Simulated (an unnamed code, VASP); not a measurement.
# One calculation of Cu2O, two programs

Contents of POSCAR:

```
Cu2O
1.0
    4.2024253747      0.0000000000      0.0000000000
    0.0000000000      4.2024253747      0.0000000000
    0.0000000000      0.0000000000      4.2024253747
Cu O
4 2
Direct
    0.7500000000      0.2500000000      0.7500000000
    0.7500000000      0.7500000000      0.2500000000
    0.2500000000      0.7500000000      0.7500000000
    0.2500000000      0.2500000000      0.2500000000
    0.5000000000      0.5000000000      0.5000000000
    0.0000000000      0.0000000000      0.0000000000
```

INCAR.step1

```
PREC = Accurate
ENCUT = 660
ISMEAR = -1
SIGMA = 0.05
LREAL = F
LASPH = T
NELM = 120
NBANDS = 37
GGA = PE
ALGO = Normal
EDIFF = 1E-5
LWAVE = T
LCHARG = F
GGA_COMPAT = F
```

INCAR.step2

```
PREC = Accurate
ENCUT = 660
EDIFF = 1E-6
ISMEAR = -1
SIGMA = 0.05
LREAL = F
LASPH = T
NELM = 120
ALGO = Normal
ISIF = 2
LWAVE = F
LCHARG = F
METAGGA = R2SCAN
LMIXTAU = T
IVDW = 13
VDW_S6 = 1.0
VDW_S8 = 0.6018749
VDW_A1 = 0.51559235
VDW_A2 = 5.77342911
NBANDS = 37
ISTART = 1
GGA_COMPAT = F
```

The input KPOINTS:

```
Automatic mesh
0
Gamma
  6 6 6
```

input.yaml

```yaml
crystal:
  lattice:
    - [4.2024253747, 0.0, 0.0]
    - [0.0, 4.2024253747, 0.0]
    - [0.0, 0.0, 4.2024253747]
  atoms:
    - { symbol: Cu, position: [0.75, 0.25, 0.75] }
    - { symbol: Cu, position: [0.75, 0.75, 0.25] }
    - { symbol: Cu, position: [0.25, 0.75, 0.75] }
    - { symbol: Cu, position: [0.25, 0.25, 0.25] }
    - { symbol: O, position: [0.5, 0.5, 0.5] }
    - { symbol: O, position: [0.0, 0.0, 0.0] }
hamiltonian:
  xc: r2scan
  pseudopotentials: { kind: paw }
  dispersion: d4
kpoints:
  mp_grid: { grid: [6, 6, 6] }
scf:
  occupations: { method: fermi_dirac, width: 0.05 }
output:
  forces: true
  stress: true
  eigenvalues: true
```

Alike in both runs: task single point; functional r2SCAN; dispersion D4; k mesh 6 × 6 × 6; occupations fermi-dirac, width 0.05 eV; no spin polarisation.

```csv
,VASP,unnamed code
version,VASP 6.6.1,unnamed code
potentials or method,"VASP PAW PBE potentials, release 64 (Cu, O)",unnamed-code PAW
plane-wave cutoff (eV),660,500
valence electrons in the cell,56,88
```

|  | VASP | unnamed code | unnamed code less VASP |
| --- | --- | --- | --- |
| gap on the k mesh at the Fermi level (eV) | 0.86 | 0.87 | +0.005 |
| least direct gap on the mesh (eV) | 0.86 | 0.87 | +0.005 |
| pressure (GPa) | 3.8 | 2.8 | -1.02 |

VASP's potentials were made for PBE, not for r2SCAN. VASP's potentials hold 56 valence electrons a cell and the unnamed code's 88, so a difference there can come from the potentials and not from the codes.

Cost of the runs:

|  | VASP | unnamed code |
| --- | --- | --- |
| wall time | not given | 5.9 s |
| run on | 1 core | 2 threads |
| processor | Intel Xeon 8259CL | Arm Neoverse V1 |
| launch command | `mpirun -np 1 vasp_std > vasp.out` | `dft run input.yaml --threads 2 --pin off --max-ram 5120MiB --backend cpu --events-out ev --progress --plain --runs-dir out` |

Each time is that of a single run on a shared host, so it is rough. A time includes anything else that the run computed. The unnamed code was a development build. These times show the scale of the cost.
